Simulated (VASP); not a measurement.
# Sn5As: single point with PBE

Crystal: Sn5As.

```
Sn As
1.0
     3.10659    1.79359    5.58289
    -3.10659    1.79359    5.58289
     0.00000   -3.58718    5.58289
Sn As
5 1
Cartesian
  0.0000 -1.7936 2.7914
  1.5533 0.8968 2.7914
  -1.5533 0.8968 2.7914
  0.0000 0.0000 5.4949
  0.0000 0.0000 11.2538
  0.0000 0.0000 8.3743
```

The cell was generated, and may not be a known phase.

| Item | Value |
| --- | --- |
| Program | VASP 6.6.1 |
| Task | single point |
| Functional | PBE |
| Potentials or basis | VASP PAW PBE potentials, release 64 (Sn_d, As) |
| Cutoff | 500 eV |
| k mesh | 3 × 3 × 3 |
| Occupations | gaussian, width 0.2 eV |
| Spin | no spin polarisation |

```yaml
Pressure: 0.0 GPa
Largest_force: 0.011 eV/Å
Band_gap_on_the_k_mesh: zero (an odd number of electrons rules out a gap without spin polarisation)
```

Forces in eV/Å, atoms in the order of the input:
```
Sn   0.000  0.000  0.000
Sn   0.000  0.000  0.000
Sn   0.000  0.000  0.000
Sn   0.000  0.000 -0.011
Sn   0.000  0.000  0.011
As   0.000  0.000  0.000
```

Levels at points of the mesh, in eV from the Fermi level:
| k point | band 35 | band 36 | band 37 | band 38 | band 39 | band 40 | band 41 | band 42 |
| --- | --- | --- | --- | --- | --- | --- | --- | --- |
| (0.00, 0.00, 0.00) | -3.39 | -0.89 | -0.89 | -0.43 | -0.43 | 1.58 | 1.81 | 2.97 |

Run time: 78 s on 1 thread of Intel Xeon 8481C, on a shared host, peak memory 0.32 GiB.

Caveat: the k points lie up to 0.41 Å⁻¹ apart, too coarse for converged energies and pressures of a metal; spin-orbit coupling is left out, which moves the levels of the heavy elements.
